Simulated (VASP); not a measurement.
# Si4B in VASP: further runs, part 2 of 2

VASP 6.6.1. Earlier steps stand in the parts before.

### 3 Single point, PBE

Input file INCAR:

```
PREC = Accurate
ENCUT = 500
EDIFF = 1E-6
ISMEAR = 0
SIGMA = 0.1
LREAL = F
LASPH = T
NELM = 120
ALGO = Normal
ISIF = 2
LWAVE = F
LCHARG = T
GGA = PE
LELF = T
LVHAR = T
NBANDS = 30
GGA_COMPAT = F
```

Input file KPOINTS:

```
regular mesh
0
Gamma
  4 4 4
```

Input file POSCAR:

```
Si4B
1.0
   -2.9039971164      2.9039971164      4.1216086680
    2.9039971164     -2.9039971164      4.1216086680
    2.9039971164      2.9039971164     -4.1216086680
Si B
8 2
Direct
    0.1417879927      0.8578414467      0.2839465460
    0.5738949006      0.8578414467      0.7160534540
    0.6078414467      0.8238949006      0.2160534540
    0.6078414467      0.3917879927      0.7839465460
    0.1761050994      0.3921585533      0.7839465460
    0.6082120073      0.3921585533      0.2160534540
    0.1421585533      0.4261050994      0.2839465460
    0.1421585533      0.8582120073      0.7160534540
    0.7500000000      0.2500000000      0.5000000000
    0.0000000000      0.0000000000      0.0000000000
```

Potentials or basis: VASP PAW PBE potentials, release 64 (Si, B).

On the command line:

```console
> cat potpaw_PBE.64/Si/POTCAR potpaw_PBE.64/B/POTCAR > POTCAR
> mpirun -np 1 vasp_std > vasp.out
```

OUTCAR:

```text
PREC = Accurate
   ENCUT = 500
   EDIFF = 1E-6
   ISMEAR = 0
   LREAL = F
   LASPH = T
   NELM = 120
   ISIF = 2
   GGA = PE

 ion  position               nearest neighbor table
   1  0.142  0.858  0.284-  10 2.02   2 2.51   7 2.51   8 2.51   5 2.92   5 2.92   3 2.92   4 2.92
                             4 2.92   3 2.92
   2  0.574  0.858  0.716-  10 2.02   1 2.51   7 2.51   8 2.51   6 2.92   6 2.92   4 2.92   4 2.92
                             3 2.92   3 2.92
   3  0.608  0.824  0.216-   9 2.02   4 2.51   5 2.51   6 2.51   8 2.92   8 2.92   1 2.92   1 2.92
                             2 2.92   2 2.92
   4  0.608  0.392  0.784-   9 2.02   3 2.51   5 2.51   6 2.51   7 2.92   7 2.92   2 2.92   1 2.92
                             1 2.92   2 2.92
   5  0.176  0.392  0.784-   9 2.02   6 2.51   3 2.51   4 2.51   1 2.92   1 2.92   8 2.92   8 2.92
                             7 2.92   7 2.92
   6  0.608  0.392  0.216-   9 2.02   5 2.51   3 2.51   4 2.51   2 2.92   2 2.92   7 2.92   8 2.92
                             8 2.92   7 2.92
   7  0.142  0.426  0.284-  10 2.02   8 2.51   2 2.51   1 2.51   4 2.92   4 2.92   6 2.92   6 2.92
                             5 2.92   5 2.92
   8  0.142  0.858  0.716-  10 2.02   7 2.51   2 2.51   1 2.51   3 2.92   3 2.92   5 2.92   6 2.92
                             6 2.92   5 2.92
   9  0.750  0.250  0.500-   4 2.02   6 2.02   5 2.02   3 2.02
  10  0.000  0.000  0.000-   1 2.02   8 2.02   7 2.02   2 2.02

  LATTYP: Found a body centered tetragonal cell.
 ALAT       =     5.8079942328
 C/A-ratio  =     1.4192881407

  Lattice vectors:

 A1 = (  -2.9039971164,   2.9039971164,   4.1216086680)
 A2 = (   2.9039971164,  -2.9039971164,   4.1216086680)
 A3 = (   2.9039971164,   2.9039971164,  -4.1216086680)

Analysis of symmetry for initial positions (statically):
=====================================================================
 Subroutine PRICEL returns:
 Original cell was already a primitive cell.

 Routine SETGRP: Setting up the symmetry group for a
 body centered tetragonal supercell.

 Subroutine GETGRP returns: Found 16 space group operations
 (whereof  8 operations were pure point group operations)
 out of a pool of 16 trial point group operations.

The static configuration has the point symmetry D_2d.
 The point group associated with its full space group is D_4h.

Analysis of symmetry for dynamics (positions and initial velocities):
=====================================================================
 Subroutine PRICEL returns:
 Original cell was already a primitive cell.

 Routine SETGRP: Setting up the symmetry group for a
 body centered tetragonal supercell.

 Subroutine GETGRP returns: Found 16 space group operations
 (whereof  8 operations were pure point group operations)
 out of a pool of 16 trial point group operations.

The dynamic configuration has the point symmetry D_2d.
 The point group associated with its full space group is D_4h.

 Subroutine INISYM returns: Found 16 space group operations
 (whereof  8 operations are pure point group operations),
 and found     1 'primitive' translations

----------------------------------------------------------------------------------------

                                     Primitive cell

  volume of cell :     139.0334
[... 74 lines left out ...]
  0.500000  0.500000  0.500000      1.000000
   k-points           NKPTS =     13   k-points in BZ     NKDIM =     13   number of bands    NBANDS=     30
   number of dos      NEDOS =    301   number of ions     NIONS =     10
   total plane-waves  NPLWV =  74088
   dimension x,y,z NGX =    42 NGY =   42 NGZ =   42
   dimension x,y,z NGXF=    84 NGYF=   84 NGZF=   84
   ions per type =               8   2
   NGX,Y,Z   is equivalent  to a cutoff of  12.00, 12.00, 12.00 a.u.
   NGXF,Y,Z  is equivalent  to a cutoff of  24.00, 24.00, 24.00 a.u.
 SYSTEM =  unknown system
   PREC   = accura    normal or accurate (medium, high low for compatibility)
   ISTART =      0    job   : 0-new  1-cont  2-samecut
   ICHARG =      2    charge: 1-file 2-atom 10-const
   ISPIN  =      1    spin polarized calculation?
   LNONCOLLINEAR =      F non collinear calculations
   LSORBIT =      F    spin-orbit coupling
   LASPH  =      T    aspherical Exc in radial PAW
   ENCUT  =  500.0 eV  36.75 Ry    6.06 a.u.  10.61 10.61 10.61*2*pi/ulx,y,z
   NELM   =    120;   NELMIN=  2; NELMDL= -5     # of ELM steps
   EDIFF  = 0.1E-05   stopping-criterion for ELM
   LREAL  =      F    real-space projection
   EDIFFG = 0.1E-04   stopping-criterion for IOM
   NSW    =      0    number of steps for IOM
   IBRION =     -1    ionic relax: 0-MD 1-quasi-New 2-CG
   NFREE  =      0    steps in history (QN), initial steepest desc. (CG)
   ISIF   =      2    stress and relaxation
   ISYM   =      2    0-nonsym 1-usesym 2-fastsym
   POTIM  = 0.5000    time-step for ionic-motion
   TEBEG  =    0.0;   TEEND  =   0.0 temperature during run
   PSTRESS=    0.0 pullay stress
   NELECT =      38.0000    total number of electrons
   NUPDOWN=      -1.0000    fix difference up-down
   EMIN   =  10.00;   EMAX   =-10.00  energy-range for DOS
   EFERMI =   0.00;   METHOD = LEGACY
   ISMEAR =     0;   SIGMA  =   0.10  broadening in eV -4-tet -1-fermi 0-gaus
   EFERMI_NEDOS =   21; number of points for ismear=-14 and -15
   IALGO  =     38    algorithm
   IMIX   =      4    mixing-type and parameters
     AMIX     =   0.40;   BMIX     =  1.00
     AMIX_MAG =   1.60;   BMIX_MAG =  1.00
  volume/ion in A,a.u.               =      13.90        93.82
  Fermi-wavevector in a.u.,A,eV,Ry     =   1.062420  2.007683 15.357395  1.128737
  Thomas-Fermi vector in A             =   2.197870
   LORBIT       =      0    0 simple, 1 ext, 2 COOP (PROOUT), +10 PAW based schemes
   GGA     = PE    functional components
   LHFCALC =     F    Hartree Fock is set to
   AEXX    =    0.0000 exact exchange contribution
   IVDW    =     0    specifies the selected vdW correction
   LEPSILON=     F    determine dielectric tensor
   LRPA    =     F    only Hartree local field effects (RPA)
 non-spin polarized calculation
 Gauss-broadening in eV      SIGMA  =   0.10
  energy-cutoff  :      500.00
  volume of cell :      139.03
 maximum number of plane-waves:      3549
   NGX = 21   NGY = 21   NGZ = 21

 number of electron      37.9999999 magnetization

 Free energy of the ion-electron system (eV)
  ---------------------------------------------------
  ext. energy  EPLUGINS =         0.00000000
  ---------------------------------------------------
  free energy    TOTEN  =       -51.35440262 eV

  energy without entropy =      -51.32249052  energy(sigma->0) =      -51.33844657

 E-fermi :   8.6717     XC(G=0): -10.9010

 val. band max:        8.6261098546   @ k =  -0.2500   0.5000   0.2500
 cond. band min:       8.7049201690   @ k =   0.5000   0.5000   0.5000
 fundamental gap:      0.0788103144
 Fermi energy:         8.6716788882

 k-point     1 :       0.0000    0.0000    0.0000
  band No.  band energies     occupation
      1      -5.2802      2.00000
      2      -0.8874      2.00000
      3       0.1183      2.00000
      4       0.8872      2.00000
      5       0.8872      2.00000
      6       0.8900      2.00000
[... 418 lines left out ...]
     29      13.3797      0.00000
     30      13.3798      0.00000

------------------------ aborting loop because EDIFF is reached ----------------------------------------

  FORCE on cell =-STRESS in cart. coord.  units (eV):
  Direction    XX          YY          ZZ          XY          YZ          ZX
  --------------------------------------------------------------------------------------
  -------------------------------------------------------------------------------------
  Total       -0.0047602     -0.0047602     -0.1704268      0.0000000      0.0000000      0.0000000
  in kB       -0.0548549     -0.0548549     -1.9639458      0.0000000      0.0000000      0.0000000
  external PRESSURE =      -0.6912185 kB  Pullay stress =       0.0000000 kB

 VOLUME and BASIS-vectors are now :
 -----------------------------------------------------------------------------
  energy-cutoff  :      500.00
  volume of cell :      139.03
      direct lattice vectors                 reciprocal lattice vectors
    -2.903997116  2.903997116  4.121608668     0.000000000  0.172176480  0.121311857
     2.903997116 -2.903997116  4.121608668     0.172176480  0.000000000  0.121311857
     2.903997116  2.903997116 -4.121608668     0.172176480  0.172176480  0.000000000

 POSITION                                       TOTAL-FORCE (eV/Angst)
 -----------------------------------------------------------------------------------
      2.90400     -1.25484      2.94976         0.000000      0.024649     -0.011887
      2.90400      1.25484      2.94976         0.000000     -0.024649     -0.011887
      1.25484      0.00000      5.01057        -0.024649     -0.000000     -0.011887
      1.64916      2.90400      0.88896         0.024649     -0.000000     -0.011887
      2.90400      1.64916     -0.88896         0.000000      0.024649      0.011887
     -0.00000      1.25484      3.23265         0.000000     -0.024649      0.011887
      1.64916     -0.00000      1.17184         0.024649     -0.000000      0.011887
      4.15883      0.00000      1.17184        -0.024649     -0.000000      0.011887
     -0.00000      2.90400      2.06080         0.000000     -0.000000     -0.000000
      0.00000      0.00000      0.00000         0.000000     -0.000000     -0.000000
 -----------------------------------------------------------------------------------
    total drift:                               -0.000000     -0.000000     -0.000000

  FREE ENERGIE OF THE ION-ELECTRON SYSTEM (eV)
  ---------------------------------------------------
  free  energy   TOTEN  =       -51.3544026164 eV

  energy  without entropy=      -51.3224905196  energy(sigma->0) =      -51.33844657
```

Run time: 75 s. Hardware: 1 thread of Intel Xeon 8481C, shared host; peak memory 0.26 GiB.

What came out:

* Free energy: -51.3544 eV
* Pressure: -0.1 GPa
* Largest force: 0.027 eV/Å
* Band gap on the k mesh: zero (bands 19 and 20 overlap by 3.13 eV)

Forces in eV/Å, atoms in the order of the input:
```
Si   0.000  0.025 -0.012
Si   0.000 -0.025 -0.012
Si  -0.025  0.000 -0.012
Si   0.025  0.000 -0.012
Si   0.000  0.025  0.012
Si   0.000 -0.025  0.012
Si   0.025  0.000  0.012
Si  -0.025  0.000  0.012
B    0.000  0.000  0.000
B    0.000  0.000  0.000
```

Levels at points of the mesh, in eV from the Fermi level:
```csv
k point,band 16,band 17,band 18,band 19,band 20,band 21,band 22,band 23
"(0.00, 0.00, 0.00)",-0.51,-0.48,-0.48,1.37,2.85,2.90,2.90,3.85
"(0.50, 0.00, 0.00)",-1.16,-0.57,-0.53,0.21,0.45,0.49,0.79,2.24
"(0.50, 0.50, 0.00)",-2.55,-1.79,-1.79,-1.73,-1.73,0.08,0.08,3.05
"(0.50, 0.50, 0.50)",-2.55,-1.81,-1.81,-1.76,-1.76,0.03,0.03,3.09
```

The gap in the log of VASP goes by the Fermi energy; the results here count the filled bands.